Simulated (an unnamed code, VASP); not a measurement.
# Two plane-wave programs on TeWO

INCAR

```
  ALGO = Normal
  DIPOL = 0.5 0.5 0.294
  EDIFF = 1E-7
  ENCUT = 520
  GGA = PE
  IDIPOL = 3
  ISIF = 2
  ISMEAR = -1
  LASPH = T
  LCHARG = F
  LDIPOL = T
  LREAL = F
  LWAVE = F
  NBANDS = 20
  NELM = 80
  PREC = Accurate
  SIGMA = 0.02
```

File KPOINTS:

```
k-points
0
Gamma
  12 12 1
```

Contents of POSCAR:

```
TeWO
1.0
    3.1729585529      0.0000000000      0.0000000000
   -1.5864792765      2.7478627119      0.0000000000
    0.0000000000      0.0000000000     30.6454919224
W O Te
1 1 1
Direct
    0.3333333333      0.6666666667      0.3033886554
    0.6666666667      0.3333333333      0.3381098382
    0.6666666667      0.3333333333      0.2395446324
```

Input for the unnamed code:

```yaml
crystal:
  lattice:
    - [3.1729585529, 0.0, 0.0]
    - [-1.5864792765, 2.7478627119, 0.0]
    - [0.0, 0.0, 30.6454919224]
  atoms:
    - { symbol: W, position: [0.3333333333, 0.6666666667, 0.3033886554] }
    - { symbol: O, position: [0.6666666667, 0.3333333333, 0.3381098382] }
    - { symbol: Te, position: [0.6666666667, 0.3333333333, 0.2395446324] }
  periodic: [true, true, false]
kpoints:
  mp_grid: { grid: [12, 12, 1] }
  band_path:
    path:
      - [0.0, 0.0, 0.0]
      - [0.5, 0.0, 0.0]
      - [0.3333333333, 0.3333333333, 0.0]
      - [0.45, 0.1, 0.0]
      - [0.0, 0.416667, 0.0]
    npoints: 1
hamiltonian:
  xc: pbe
scf:
  occupations: { method: fermi_dirac, width: 0.02 }
  n_extra_bands: 4
output:
  forces: true
  stress: true
  eigenvalues: true
```

Alike in both runs: task single point; functional PBE; k mesh 12 × 12 × 1; occupations fermi-dirac, width 0.02 eV; no spin polarisation.

|  | VASP | unnamed code |
| --- | --- | --- |
| version | VASP 6.6.1 | unnamed code |
| potentials or method | VASP PAW PBE potentials, release 64 (W_sv, O, Te) | plane waves, PAW |
| plane-wave cutoff (eV) | 520 | 420 |
| valence electrons in the cell | 26 | 36 |

|  | VASP | unnamed code | unnamed code less VASP |
| --- | --- | --- | --- |
| rms of the force components (eV/Å) | 0.181 | 0.161 | -0.0198 |

Atom by atom the forces differ by 0.042 eV/Å (rms over components). VASP's potentials hold 26 valence electrons a cell and the unnamed code's 36, so a difference there can come from the potentials and not from the codes.

Neither program's run includes spin-orbit coupling.

Run times:

- unnamed code: 11 s of wall time on 4 threads of an Intel Xeon at 2.5 GHz (Skylake/Cascade Lake), started by `dft run input.yaml --threads 4 --pin off --max-ram 5529MiB --backend cpu --events-out ev --progress --plain --runs-dir out`.

Each time is that of a single run on a host shared with other jobs, which can slow it. A run may also have computed things that aren't shown. The unnamed code was a development build.
